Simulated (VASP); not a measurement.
A run of VASP 6.6.1 is set up as follows.

The input INCAR:

```
PREC     = Accurate       # precision mode
ENCUT    = 500            # plane-wave cutoff, eV
EDIFF    = 1E-7           # SCF threshold, eV
ISMEAR   = 0              # smearing method
SIGMA    = 0.05           # smearing width, eV
LREAL    = F              # projectors in reciprocal space
LASPH    = T              # aspherical terms in the spheres
NELM     = 120            # most SCF steps
ALGO     = Normal         # electronic algorithm
ISIF     = 8              # what is computed and relaxed
LWAVE    = F              # write WAVECAR
LCHARG   = F              # write CHGCAR
GGA      = PS             # functional
IBRION   = 2              # ionic algorithm
NSW      = 80             # ionic steps
EDIFFG   = -0.02          # ionic threshold
GGA_COMPAT= F            
NELMIN   = 4
```

The input KPOINTS:

```
Automatic mesh
0
Gamma
  5 5 5
```

POSCAR

```
Nb
1.0
    4.1900000000      0.0000000000      0.0000000000
    0.0000000000      4.1900000000      0.0000000000
    0.0000000000      0.0000000000      4.1900000000
Nb
4
Direct
    0.0000000000      0.0000000000      0.0000000000
    0.0000000000      0.5000000000      0.5000000000
    0.5000000000      0.0000000000      0.5000000000
    0.5000000000      0.5000000000      0.0000000000
```

Potentials or basis: VASP PAW PBE potentials, release 64 (Nb_sv).

Launch:

```sh
$ cat potpaw_PBE.64/Nb_sv/POTCAR > POTCAR
$ mpirun -np 1 vasp_std > vasp.out
```

Problem. Estimate the relaxed volume.

Solution. 18.22 Å³/atom.

Problem. Predict the space group after relaxing (to 0.1 Å).

Solution. Fm-3m (No. 225).

Problem. Predict the relaxed cell.

Solution. a = 4.177 Å, b = 4.177 Å, c = 4.177 Å, α = 90.00°, β = 90.00°, γ = 90.00°.

Problem. Estimate the band gap on the k mesh.

Solution. Zero (bands 26 and 27 overlap by 1.27 eV).

The path:
| step | energy change (eV) | largest force (eV/Å) | pressure (GPa) | volume (Å³) |
| --- | --- | --- | --- | --- |
| 1 | 0.0000 | 0.0000 | -1.72 | 73.56 |
| 2 | 0.0118 | 0.0000 | 3.66 | 71.48 |
| 3 | -0.0037 | 0.0000 | -0.01 | 72.87 |

Caveat: the PAW data sets were made with another functional, which shifts forces and pressure a little.

Time and hardware: the PBEsol cell relaxation behind this (4 atoms in its input) took 64 s of wall time on one MPI rank of Intel Xeon 8481C. The host was shared with other jobs.
